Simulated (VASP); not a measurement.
TiB2:

```xyz
3
Lattice="3.0795 0.0000 0.0000 -1.5398 2.6669 0.0000 0.0000 0.0000 3.4404" Properties=species:S:1:pos:R:3 pbc="T T T"
Ti    0.0000    0.0000    0.0000
B     0.0000    1.7780    1.7202
B     1.5398    0.8890    1.7202
```

```yaml
Program: VASP 6.6.1
Task: relaxation of cell and atoms
Functional: PBE
Potentials_or_basis: VASP PAW PBE potentials, release 64 (Ti_sv, B)
Cutoff: 500 eV
k_mesh: 9 × 9 × 6
Occupations: gaussian, width 0.1 eV
Spin: no spin polarisation
```

At the start: pressure -18.3 GPa; volume 9.42 Å³/atom.

Where does the relaxation end?

Over 4 steps the energy falls by 66.5 meV/atom and the volume is 8.55 Å³/atom (-9.2 %); space group P6/mmm (No. 191, to 0.1 Å) before and after.

The path:
| step | energy change (eV) | largest force (eV/Å) | pressure (GPa) | volume (Å³) |
| --- | --- | --- | --- | --- |
| 1 | 0.0000 | 0.0000 | -18.34 | 28.26 |
| 2 | -0.1003 | 0.0000 | 19.38 | 24.06 |
| 3 | -0.1818 | 0.0000 | 1.75 | 25.62 |
| 4 | -0.1994 | 0.0000 | 0.09 | 25.66 |

Final structure:
```
Ti B
1.0
     3.03567    0.00000    0.00000
    -1.51784    2.62897    0.00000
     0.00000    0.00000    3.21574
Ti B
1 2
Direct
  0.00000 0.00000 0.00000
  0.33333 0.66667 0.50000
  0.66667 0.33333 0.50000
```

Cost: the PBE cell relaxation behind this (3 atoms in its input) took 66 s on one MPI rank of Intel Xeon Platinum 8259CL (Skylake/Cascade Lake). Command: `mpirun -np 1 vasp_std > vasp.out`. The host was shared with other jobs, which can slow a run.
